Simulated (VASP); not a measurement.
# HfH3 (P1) in VASP: a series of runs, part 2 of 2

VASP 6.6.1.

## (3) Single point, PBEsol

INCAR

```
SYSTEM = HfH3
PREC = Accurate ; ENCUT = 520
EDIFF = 1E-6 ; ISMEAR = 0
SIGMA = 0.1 ; LREAL = .FALSE.
LASPH = .TRUE. ; NELM = 100
ALGO = Normal ; ISIF = 2
LWAVE = .FALSE. ; LCHARG = .FALSE.
GGA = PS ; NBANDS = 14
```

KPOINTS

```
Automatic mesh
0
G
  10 10 12
  0 0 0
```

POSCAR

```
HfH3
1.0
   -1.5173718024      1.5127131873      3.0645248884
    1.5000962181     -1.5230054969      3.0610113946
    1.5468286046      1.5524622992     -3.0697032564
Hf H
1 3
Direct
   -0.0024305493     -0.0042840789     -0.0091115044
    0.7327366297      0.2575173375      0.4856980368
    0.2215217176      0.7214417898      0.4819484928
    0.5036319239      0.5125146431     -0.0209624567
```

Potentials or basis: VASP PAW PBE potentials, release 64 (Hf_pv, H).

The run is started by

```
$ cat potpaw_PBE.64/Hf_pv/POTCAR potpaw_PBE.64/H/POTCAR > POTCAR
$ mpirun -np 1 vasp_std > vasp.out
```

OUTCAR:

```text
SYSTEM = HfH3
   PREC = Accurate
   ENCUT = 520
   EDIFF = 1E-6
   ISMEAR = 0
   LREAL = .FALSE.
   LASPH = .TRUE.
   NELM = 100
   ISIF = 2
   GGA = PS

 ion  position               nearest neighbor table
   1  0.998  0.996  0.991-   3 2.06   3 2.09   4 2.12   2 2.13   2 2.13   4 2.16   4 2.17   2 2.18
                             2 2.21   4 2.21   3 2.25   3 2.27
   2  0.733  0.258  0.486-   1 2.13   1 2.13   1 2.18   1 2.21
   3  0.222  0.721  0.482-   1 2.06   1 2.09   1 2.25   1 2.27
   4  0.504  0.513  0.979-   1 2.12   1 2.16   1 2.17   1 2.21

  LATTYP: Found a triclinic cell.
 ALAT       =     3.0653213994
 B/A-ratio  =     1.3963528472
 C/A-ratio  =     1.2304495101
 COS(alpha) =     0.0021399646
 COS(beta)  =     0.4169019389
 COS(gamma) =     0.7024255745

  Lattice vectors:

 A1 = (  -0.0294568022,  -3.0651754865,   0.0051783680)
 A2 = (   3.0174680205,  -3.0357186842,  -0.0035134938)
 A3 = (  -1.5468286046,  -1.5524622992,   3.0697032564)

Analysis of symmetry for initial positions (statically):
=====================================================================
 Subroutine PRICEL returns:
 Original cell was already a primitive cell.

 Routine SETGRP: Setting up the symmetry group for a
 triclinic supercell.

 Subroutine GETGRP returns: Found  1 space group operations
 (whereof  1 operations were pure point group operations)
 out of a pool of  2 trial point group operations.

The static configuration has the point symmetry C_1 .

Analysis of symmetry for dynamics (positions and initial velocities):
=====================================================================
 Subroutine PRICEL returns:
 Original cell was already a primitive cell.

 Routine SETGRP: Setting up the symmetry group for a
 triclinic supercell.

 Subroutine GETGRP returns: Found  1 space group operations
 (whereof  1 operations were pure point group operations)
 out of a pool of  2 trial point group operations.

The dynamic configuration has the point symmetry C_1 .

 Subroutine INISYM returns: Found  1 space group operations
 (whereof  1 operations are pure point group operations),
 and found     1 'primitive' translations

----------------------------------------------------------------------------------------

                                     Primitive cell

  volume of cell :      28.6013

  direct lattice vectors                    reciprocal lattice vectors
    -1.517371802  1.512713187  3.064524888    -0.002689730  0.326548157  0.163792103
     1.500096218 -1.523005497  3.061011395     0.328695950 -0.002881461  0.164173178
     1.546828605  1.552462299 -3.069703256     0.325080055  0.323123992  0.001459732

  length of vectors
     3.739255429  3.733580743  3.771723214     0.365333802  0.367426404  0.458353889

  position of ions in fractional coordinates (direct lattice)
     0.997569451  0.995715921  0.990888496
     0.732736630  0.257517337  0.485698037
     0.221521718  0.721441790  0.481948493
     0.503631924  0.512514643  0.979037543

  ion indices of the primitive-cell ions
   primitive index   ion index
                 1           1
                 2           2
                 3           3
[... 56 lines left out ...]
   number of dos      NEDOS =    301   number of ions     NIONS =      4
   total plane-waves  NPLWV =  21952
   dimension x,y,z NGX =    28 NGY =   28 NGZ =   28
   dimension x,y,z NGXF=    56 NGYF=   56 NGZF=   56
   ions per type =               1   3
   NGX,Y,Z   is equivalent  to a cutoff of  12.45, 12.47, 12.34 a.u.
   NGXF,Y,Z  is equivalent  to a cutoff of  24.90, 24.94, 24.68 a.u.
 SYSTEM =  HfH3
   PREC   = accura    normal or accurate (medium, high low for compatibility)
   ISTART =      0    job   : 0-new  1-cont  2-samecut
   ICHARG =      2    charge: 1-file 2-atom 10-const
   ISPIN  =      1    spin polarized calculation?
   LNONCOLLINEAR =      F non collinear calculations
   LSORBIT =      F    spin-orbit coupling
   LASPH  =      T    aspherical Exc in radial PAW
   ENCUT  =  520.0 eV  38.22 Ry    6.18 a.u.   6.95  6.94  7.01*2*pi/ulx,y,z
   NELM   =    100;   NELMIN=  2; NELMDL= -5     # of ELM steps
   EDIFF  = 0.1E-05   stopping-criterion for ELM
   LREAL  =      F    real-space projection
   EDIFFG = 0.1E-04   stopping-criterion for IOM
   NSW    =      0    number of steps for IOM
   IBRION =     -1    ionic relax: 0-MD 1-quasi-New 2-CG
   NFREE  =      0    steps in history (QN), initial steepest desc. (CG)
   ISIF   =      2    stress and relaxation
   ISYM   =      2    0-nonsym 1-usesym 2-fastsym
   POTIM  = 0.5000    time-step for ionic-motion
   TEBEG  =    0.0;   TEEND  =   0.0 temperature during run
   PSTRESS=    0.0 pullay stress
   NELECT =      13.0000    total number of electrons
   NUPDOWN=      -1.0000    fix difference up-down
   EMIN   =  10.00;   EMAX   =-10.00  energy-range for DOS
   EFERMI =   0.00;   METHOD = LEGACY
   ISMEAR =     0;   SIGMA  =   0.10  broadening in eV -4-tet -1-fermi 0-gaus
   EFERMI_NEDOS =   21; number of points for ismear=-14 and -15
   IALGO  =     38    algorithm
   IMIX   =      4    mixing-type and parameters
     AMIX     =   0.40;   BMIX     =  1.00
     AMIX_MAG =   1.60;   BMIX_MAG =  1.00
  volume/ion in A,a.u.               =       7.15        48.25
  Fermi-wavevector in a.u.,A,eV,Ry     =   1.258714  2.378625 21.556555  1.584362
  Thomas-Fermi vector in A             =   2.392310
   LORBIT       =      0    0 simple, 1 ext, 2 COOP (PROOUT), +10 PAW based schemes
   GGA     = PS    functional components
   LHFCALC =     F    Hartree Fock is set to
   AEXX    =    0.0000 exact exchange contribution
   IVDW    =     0    specifies the selected vdW correction
   LEPSILON=     F    determine dielectric tensor
   LRPA    =     F    only Hartree local field effects (RPA)
 non-spin polarized calculation
 Gauss-broadening in eV      SIGMA  =   0.10
  energy-cutoff  :      520.00
  volume of cell :       28.60
 maximum number of plane-waves:       785
   NGX = 13   NGY = 13   NGZ = 13

 number of electron      13.0000001 magnetization

 Free energy of the ion-electron system (eV)
  ---------------------------------------------------
  ext. energy  EPLUGINS =         0.00000000
  ---------------------------------------------------
  free energy    TOTEN  =       -21.49714937 eV

  energy without entropy =      -21.49188627  energy(sigma->0) =      -21.49451782

 E-fermi :   5.6559     XC(G=0): -11.6128

 val. band max:        5.6496526174   @ k =   0.0000   0.3000   0.2500
 cond. band min:       5.6596375038   @ k =   0.4000  -0.3000   0.1667
 fundamental gap:      0.0099848864
 Fermi energy:         5.6559204485

 k-point     1 :       0.0000    0.0000    0.0000
  band No.  band energies     occupation
      1     -26.0919      2.00000
      2     -25.6786      2.00000
      3     -25.6442      2.00000
      4      -6.7042      2.00000
      5       1.7539      2.00000
      6       3.4768      2.00000
      7       5.1201      2.00000
      8       6.4257      0.00000
      9       6.5317      0.00000
     10       9.7042      0.00000
     11      11.6710      0.00000
     12      12.5261      0.00000
     13      17.5063      0.00000
     14      17.6385      0.00000
[... 377 lines left out ...]
      1     -26.1024      2.00000
      2     -26.0688      2.00000
      3     -25.8489      2.00000
      4      -4.1949      2.00000
      5       0.3591      2.00000
      6       2.2948      2.00000
      7       5.0439      2.00000
      8       5.8996      0.00057
      9       6.5957      0.00000
     10      11.3391      0.00000
     11      12.0528      0.00000
     12      13.9434      0.00000
     13      16.3546      0.00000
     14      17.5572      0.00000

 [... further k-points ...]

------------------------ aborting loop because EDIFF is reached ----------------------------------------

  FORCE on cell =-STRESS in cart. coord.  units (eV):
  Direction    XX          YY          ZZ          XY          YZ          ZX
  --------------------------------------------------------------------------------------
  -------------------------------------------------------------------------------------
  Total       -0.5244588     -0.7973701     -1.6109421     -0.1473574     -0.0153892      0.0955752
  in kB      -29.3789161    -44.6667503    -90.2410916     -8.2546052     -0.8620642      5.3538934
  external PRESSURE =     -54.7622526 kB  Pullay stress =       0.0000000 kB

 VOLUME and BASIS-vectors are now :
 -----------------------------------------------------------------------------
  energy-cutoff  :      520.00
  volume of cell :       28.60
      direct lattice vectors                 reciprocal lattice vectors
    -1.517371802  1.512713187  3.064524888    -0.002689730  0.326548157  0.163792103
     1.500096218 -1.523005497  3.061011395     0.328695950 -0.002881461  0.164173178
     1.546828605  1.552462299 -3.069703256     0.325080055  0.323123992  0.001459732

 POSITION                                       TOTAL-FORCE (eV/Angst)
 -----------------------------------------------------------------------------------
      1.51272      1.53087      3.06324         0.041154     -0.129890     -0.145477
      0.02576      1.47025      1.54280        -0.150436      0.117340      0.062010
      1.49159     -0.01545      1.40776         0.102220     -0.018936      0.508823
      1.51903      1.50121      0.10685         0.007062      0.031486     -0.425357
 -----------------------------------------------------------------------------------
    total drift:                                0.000021     -0.000027     -0.000029

  FREE ENERGIE OF THE ION-ELECTRON SYSTEM (eV)
  ---------------------------------------------------
  free  energy   TOTEN  =       -21.4971493742 eV

  energy  without entropy=      -21.4918862674  energy(sigma->0) =      -21.49451782
```

OSZICAR:

```text
N       E                     dE             d eps       ncg     rms          rms(c)
DAV:   1     0.161512593981E+02    0.16151E+02   -0.64738E+03 16982   0.825E+02
DAV:   2    -0.218898046592E+02   -0.38041E+02   -0.36164E+02 21518   0.183E+02
DAV:   3    -0.228650247854E+02   -0.97522E+00   -0.96981E+00 20916   0.207E+01
DAV:   4    -0.228688026996E+02   -0.37779E-02   -0.37776E-02 19932   0.157E+00
DAV:   5    -0.228688260759E+02   -0.23376E-04   -0.23377E-04 21044   0.105E-01    0.435E+01
DAV:   6    -0.217052702647E+02    0.11636E+01   -0.83056E-01 18970   0.673E+00    0.288E+01
DAV:   7    -0.215554991800E+02    0.14977E+00   -0.95652E-01 21634   0.702E+00    0.541E+00
DAV:   8    -0.215001452619E+02    0.55354E-01   -0.22857E-01 18082   0.344E+00    0.848E-01
DAV:   9    -0.214971266896E+02    0.30186E-02   -0.15606E-02 22180   0.953E-01    0.201E-01
DAV:  10    -0.214971465233E+02   -0.19834E-04   -0.69645E-04 19948   0.188E-01    0.239E-01
DAV:  11    -0.214971519103E+02   -0.53871E-05   -0.33744E-05 21388   0.422E-02    0.463E-02
DAV:  12    -0.214971492986E+02    0.26117E-05   -0.47796E-06 19474   0.167E-02    0.888E-03
DAV:  13    -0.214971493742E+02   -0.75625E-07   -0.31312E-07 14570   0.427E-03
   1 F= -.21497149E+02 E0= -.21494518E+02  d E =-.526311E-02
```

stdout:

```text
POSCAR found type information on POSCAR HfH
 POSCAR found :  2 types and       4 ions
 scaLAPACK will be used
 -----------------------------------------------------------------------------
|                                                                             |
|                                                                             |
|     You enforced a specific xc type in the INCAR file but a different       |
|     I HOPE YOU KNOW WHAT YOU ARE DOING!                                     |
|                                                                             |
 -----------------------------------------------------------------------------

 LDA part: xc-table for (Slater+PW92), standard interpolation
 POSCAR, INCAR and KPOINTS ok, starting setup
 FFT: planning ... GRIDC
 FFT: planning ... GRID_SOFT
 FFT: planning ... GRID
 WAVECAR not read
 entering main loop
```

It took 6.9 min on 1 thread of Intel Xeon 8259CL, shared host; peak memory 0.36 GiB.

Results:

- Free energy: -21.4971 eV
- Pressure: -5.5 GPa
- Largest force: 0.519 eV/Å
- Band gap on the k mesh: zero (an odd number of electrons rules out a gap without spin polarisation)

Forces on the atoms (eV/Å):
```
Hf   0.041 -0.130 -0.145
H   -0.150  0.117  0.062
H    0.102 -0.019  0.509
H    0.007  0.031 -0.425
```

Stress tensor (GPa, compression positive):
```
-2.94 -0.83  0.54
-0.83 -4.47 -0.09
 0.54 -0.09 -9.02
```

Levels at points of the mesh, in eV from the Fermi level:
| k point | band 3 | band 4 | band 5 | band 6 | band 7 | band 8 | band 9 | band 10 |
| --- | --- | --- | --- | --- | --- | --- | --- | --- |
| (0.00, 0.00, 0.00) | -31.30 | -12.36 | -3.90 | -2.18 | -0.54 | 0.77 | 0.88 | 4.05 |
| (0.50, 0.00, 0.00) | -31.26 | -8.25 | -6.94 | -2.41 | -1.93 | 0.80 | 2.43 | 2.99 |
| (0.00, 0.50, 0.00) | -31.29 | -8.18 | -7.02 | -2.34 | -1.67 | 0.69 | 2.33 | 3.05 |
| (0.50, 0.50, 0.00) | -31.72 | -7.69 | -7.09 | -4.49 | 1.07 | 1.17 | 3.14 | 4.98 |
| (0.00, 0.00, 0.50) | -31.71 | -7.70 | -6.86 | -4.78 | 0.85 | 1.07 | 3.31 | 5.33 |
| (0.50, 0.00, 0.50) | -31.29 | -8.38 | -6.93 | -2.33 | -1.55 | 0.67 | 2.32 | 2.99 |
| (0.00, 0.50, 0.50) | -31.26 | -8.42 | -6.82 | -2.47 | -1.78 | 0.78 | 2.42 | 2.94 |
| (0.50, 0.50, 0.50) | -31.33 | -8.80 | -7.66 | -5.07 | 3.38 | 3.51 | 3.57 | 4.41 |

Caveat: the stress differs along the axes, from -9 to -3 GPa; the PAW data sets were made with another functional, which shifts forces and pressure a little; spin-orbit coupling is left out, which moves the levels of the heavy elements; an odd number of electrons without spin polarisation forces a metal; a magnetic or distorted state may lie lower.
